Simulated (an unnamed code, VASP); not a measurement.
## TeWSe: VASP beside the unnamed code

File INCAR:

```
SYSTEM = TeWSe
PREC = Accurate
ENCUT = 400
EDIFF = 1E-6
ISMEAR = 0
SIGMA = 0.04
LREAL = .FALSE.
LASPH = .TRUE.
NELM = 120
ALGO = Normal
ISIF = 2
LWAVE = .FALSE.
LCHARG = .FALSE.
LDIPOL = .TRUE.
IDIPOL = 3
DIPOL = 0.5 0.5 0.415
GGA = PS
IVDW = 12
NBANDS = 20
GGA_COMPAT = .FALSE.
NELMDL = -8
```

KPOINTS

```
Automatic mesh
0
G
  12 12 1
  0 0 0
```

File POSCAR:

```
TeWSe
1.0
    3.3499583702      0.0000000000      0.0000000000
   -1.6749791851      2.9011490502      0.0000000000
    0.0000000000      0.0000000000     21.6800000000
Se W Te
1 1 1
Direct
    0.6666666667      0.3333333333      0.3364786727
    0.3333333333      0.6666666667      0.4114906436
    0.6666666667      0.3333333333      0.4980418708
```

Input for the unnamed code:

```yaml
crystal:
  lattice:
    - [3.3499583702, 0.0, 0.0]
    - [-1.6749791851, 2.9011490502, 0.0]
    - [0.0, 0.0, 21.68]
  atoms:
    - { symbol: Se, position: [0.6666666667, 0.3333333333, 0.3364786727] }
    - { symbol: W, position: [0.3333333333, 0.6666666667, 0.4114906436] }
    - { symbol: Te, position: [0.6666666667, 0.3333333333, 0.4980418708] }
basis:
  ecutwfc: 420
kpoints:
  mp_grid: { grid: [12, 12, 1] }
hamiltonian:
  xc: pbesol
  dispersion: d3bj
  pseudopotentials: { kind: paw, paw: { folder: soft_1 } }
scf:
  occupations: { method: gaussian, width: 0.04 }
  n_extra_bands: 7
  max_iter: 160
output:
  forces: true
  eigenvalues: true
efield:
  axis: 3
  dipole_correction: true
```

Alike in both runs: task single point; functional PBEsol; dispersion D3(BJ); k mesh 12 × 12 × 1; occupations gaussian, width 0.04 eV; no spin polarisation.

```csv
,VASP,unnamed code
version,VASP 6.6.1,unnamed code
potentials or method,"VASP PAW PBE potentials, release 64 (Se, W_sv, Te)","scalar-relativistic, plane waves, PAW"
plane-wave cutoff (eV),400,420
valence electrons in the cell,26,46
```

|  | VASP | unnamed code | unnamed code less VASP |
| --- | --- | --- | --- |
| gap on the k mesh at the Fermi level (eV) | 1.50 | 1.50 | -0.003 |
| least direct gap on the mesh (eV) | 1.61 | 1.61 | +0.005 |
| rms of the force components (eV/Å) | 0.027 | 0.003 | -0.0237 |

VASP's potentials were made for PBE, not for PBEsol, and the unnamed code warns of the same on its side. Atom by atom the forces differ by 0.024 eV/Å (rms over components). VASP's potentials hold 26 valence electrons a cell and the unnamed code's 46, so a difference there can come from the potentials and not from the codes.

Neither program's run includes spin-orbit coupling.

Cost of the runs:

|  | VASP | unnamed code |
| --- | --- | --- |
| wall time | not given | 6.9 s |
| run on | 1 core | 2 threads |
| processor | Intel Xeon Platinum 8259CL (Skylake/Cascade Lake) | Arm Neoverse V2 |
| launch command | `mpirun -np 1 vasp_std > vasp.out` | `dft run input.yaml --threads 2 --pin off --max-ram 5120MiB --backend cpu --events-out ev --progress --plain --runs-dir out` |

Each time is that of a single run on a shared host, so it is rough. A run may also have computed things that aren't shown. The unnamed code was a development build.
